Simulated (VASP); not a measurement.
Set up this calculation in VASP 6.6.1, as the native input.

| Property | Result |
| --- | --- |
| Task | relaxation of cell and atoms |
| Functional | PBEsol |
| Potentials or basis | VASP PAW PBE potentials, release 64 (Au) |
| Cutoff | 500 eV |
| k mesh | 15 × 15 × 15 |
| Occupations | fermi-dirac, width 0.1 eV |
| Spin | no spin polarisation |
| Target pressure | 26 GPa |
| Dipole correction | no |
| Further INCAR settings | ALGO = Normal; EDIFF = 1e-07; IBRION = 2; EDIFFG = -0.005; NSW = 32; ISIF = 3 |

The structure of Au lies in POSCAR:

```
Au
1.0
    2.5746971948      0.0000000000      0.0000000000
    0.0000000000      2.5746971948      0.0000000000
    0.0000000000      0.0000000000      2.5746971948
Au
1
Direct
    0.0000000000      0.0000000000      0.0000000000
```

This isn't the form of Au at room conditions, which is fcc.

One way to write it, as run:

INCAR

```
SYSTEM = Au
ALGO     = Normal         ! electronic algorithm
EDIFF    = 1E-7           ! SCF threshold, eV
EDIFFG   = -0.005         ! ionic threshold
ENCUT    = 500            ! plane-wave cutoff, eV
GGA      = PS             ! functional
GGA_COMPAT= .FALSE.      
IBRION   = 2              ! ionic algorithm
ISIF     = 3              ! what is computed and relaxed
ISMEAR   = -1             ! smearing method
LASPH    = .TRUE.         ! aspherical terms in the spheres
LCHARG   = .FALSE.        ! write CHGCAR
LREAL    = .FALSE.        ! projectors in reciprocal space
LWAVE    = .FALSE.        ! write WAVECAR
NELM     = 120            ! most SCF steps
NELMIN   = 4            
NSW      = 32             ! ionic steps
PREC     = Accurate       ! precision mode
PSTRESS  = 260.0        
SIGMA    = 0.1            ! smearing width, eV
```

KPOINTS

```
k-points
0
G
  15 15 15
  0 0 0
```

Potentials or basis: VASP PAW PBE potentials, release 64 (Au).

Run with:

```sh
$ cat potpaw_PBE.64/Au/POTCAR > POTCAR
$ mpirun -np 1 vasp_std > vasp.out
```

It gave:

The relaxed volume is 17.05 Å³/atom and the relaxed cell is a = 2.574 Å, b = 2.574 Å, c = 2.574 Å, α = 90.00°, β = 90.00°, γ = 90.00°. The space group after relaxing (to 0.1 Å) is Pm-3m (No. 221). The energy change on relaxing (the run minimises the enthalpy) is +3.6 meV/atom and the ionic steps are 3. The pressure after relaxing is 26.0 GPa and the band gap on the k mesh is zero (an odd number of electrons rules out a gap without spin polarisation).

Caveat: the cell is relaxed towards a set pressure, so the run minimises the enthalpy, not the energy; the PAW data sets were made with another functional, which shifts forces and pressure a little; spin-orbit coupling is left out, which moves the levels of the heavy elements.

Wall time 27 s on 1 thread of Intel Xeon 8481C (shared host), peak memory 0.14 GiB.
